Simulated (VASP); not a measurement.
Cd5Se3S2: single point with PBE

The system is Cd5Se3S2.

```
CELL_PARAMETERS angstrom
0.00049 -4.32298 -0.00035
4.32313 -0.00050 0.00026
-2.16140 2.16169 15.10219
ATOMIC_POSITIONS crystal
Cd 0.80237 0.80117 0.60427
Cd 0.40611 0.40634 0.81232
Cd 0.99999 0.00060 0.00000
Cd 0.59388 0.59400 0.18766
Cd 0.19770 0.19801 0.39574
Se 0.64565 0.14592 0.29160
Se 0.25016 0.75005 0.50000
Se 0.85415 0.35343 0.70839
S 0.45312 0.95323 0.90629
S 0.04686 0.54726 0.09371
```

```json
{"Program": "VASP 6.6.1", "Task": "single point", "Functional": "PBE", "Potentials or basis": "VASP PAW PBE potentials, release 64 (Cd, Se, S)", "Cutoff": "520 eV", "k mesh": "4 × 4 × 4", "Occupations": "gaussian, width 0.1 eV", "Spin": "no spin polarisation"}
```

| Quantity | Value |
| --- | --- |
| Pressure | 0.3 GPa |
| Largest force | 0.006 eV/Å |
| Band gap on the k mesh | 0.65 eV |

Forces on the atoms (eV/Å):
```
Cd   0.003  0.000  0.001
Cd  -0.001  0.000  0.002
Cd  -0.003  0.000  0.000
Cd   0.000  0.000  0.000
Cd   0.000  0.000 -0.002
Se   0.000  0.000  0.004
Se  -0.001  0.000  0.000
Se   0.001  0.000 -0.003
S    0.001  0.000  0.005
S    0.001  0.000 -0.006
```

Levels at points of the mesh, in eV from the valence-band top:
| k point | band 41 | band 42 | band 43 | band 44 | band 45 | band 46 | band 47 | band 48 | band 49 | band 50 |
| --- | --- | --- | --- | --- | --- | --- | --- | --- | --- | --- |
| (0.00, 0.00, 0.00) | -0.63 | -0.63 | -0.04 | 0.00 | 0.00 | 0.65 | 2.76 | 2.79 | 3.43 | 3.51 |
| (0.50, 0.00, 0.00) | -1.06 | -0.71 | -0.55 | -0.54 | -0.54 | 2.49 | 2.86 | 2.95 | 3.59 | 3.62 |
| (0.00, 0.50, 0.00) | -1.06 | -0.71 | -0.55 | -0.54 | -0.54 | 2.49 | 2.86 | 2.95 | 3.59 | 3.62 |
| (0.50, 0.50, 0.00) | -1.83 | -1.80 | -1.77 | -1.70 | -1.69 | 3.33 | 3.75 | 3.86 | 3.87 | 4.07 |
| (0.00, 0.00, 0.50) | -0.89 | -0.35 | -0.35 | -0.10 | -0.10 | 1.56 | 1.65 | 3.32 | 3.51 | 3.54 |
| (0.50, 0.00, 0.50) | -1.06 | -0.71 | -0.55 | -0.54 | -0.54 | 2.49 | 2.86 | 2.95 | 3.59 | 3.62 |
| (0.00, 0.50, 0.50) | -1.06 | -0.71 | -0.55 | -0.54 | -0.54 | 2.49 | 2.86 | 2.95 | 3.59 | 3.62 |
| (0.50, 0.50, 0.50) | -1.83 | -1.80 | -1.77 | -1.70 | -1.69 | 3.34 | 3.75 | 3.86 | 3.88 | 4.07 |

Wall time 15 min on 1 thread of Intel(R) Xeon(R) Platinum 8259CL CPU @ 2.50GHz (Skylake/Cascade Lake), with other jobs on the host, peak memory 0.62 GiB.

Caveat: semilocal functionals underestimate gaps, and a narrow one can read as zero. A k mesh can miss the band edges.
